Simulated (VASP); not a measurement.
# MgS: electric field gradients with LDA

The system is MgS.

```
Mg S
1.0
     0.00000    2.60165    2.67970
     2.60165    0.00000    2.67970
     2.60165    2.60165    0.00000
Mg S
1 1
Direct
  0.00000 0.00000 0.00000
  0.50000 0.50000 0.50000
```

This cell differs from its parent crystal: zz strain of +3 %.

| Quantity | Value |
| --- | --- |
| Program | VASP 6.6.1 |
| Task | electric field gradients |
| Functional | LDA |
| Potentials or basis | VASP PAW LDA potentials, release 64 (Mg, S) |
| Cutoff | 520 eV |
| k mesh | 8 × 8 × 8 |
| Occupations | fermi-dirac, width 0.01 eV |
| Spin | no spin polarisation |
| Dipole correction | no |
| Further INCAR settings | ALGO = Normal; EDIFF = 1e-08; NBANDS = 11 |

The pressure is -5.6 GPa and the band gap on the k mesh is 2.37 eV (least direct gap 3.18 eV). The largest electric field gradient by atom is Mg +4.7; S +1.7 V/Å².

Stress tensor (GPa, compression positive):
```
-4.88  0.00  0.00
 0.00 -4.88  0.00
 0.00  0.00 -7.11
```

Levels at points of the mesh, in eV from the valence-band top:
```tsv
k point	band 1	band 2	band 3	band 4	band 5	band 6	band 7	band 8
(0.00, 0.00, 0.00)	-12.56	-0.12	-0.12	0.00	3.18	7.58	7.88	7.88
(0.50, 0.00, 0.00)	-11.30	-4.84	-0.69	-0.60	4.24	6.49	6.78	9.45
(0.50, 0.50, 0.00)	-11.02	-4.20	-1.64	-1.64	2.52	4.33	11.21	12.55
(0.50, 0.00, 0.50)	-10.91	-4.17	-1.89	-1.64	2.37	4.23	11.52	12.26
```

Electric field gradients, principal values (V/Å²):
| atom | least | middle | greatest (by size) |
| --- | --- | --- | --- |
| 1 Mg | -2.329 | -2.329 | 4.658 |
| 2 S | -0.829 | -0.831 | 1.660 |

Wall time 24 s on 1 thread of Intel Xeon 8481C, with other jobs on the host, peak memory 0.15 GiB.

Caveat: the cell differs from its parent crystal (zz strain of +3 %); the cell stands under tension; without QUAD_EFG the Cq values of the log hold for a quadrupole moment of 1 mb, not for the nuclei. A k mesh can miss the band edges.
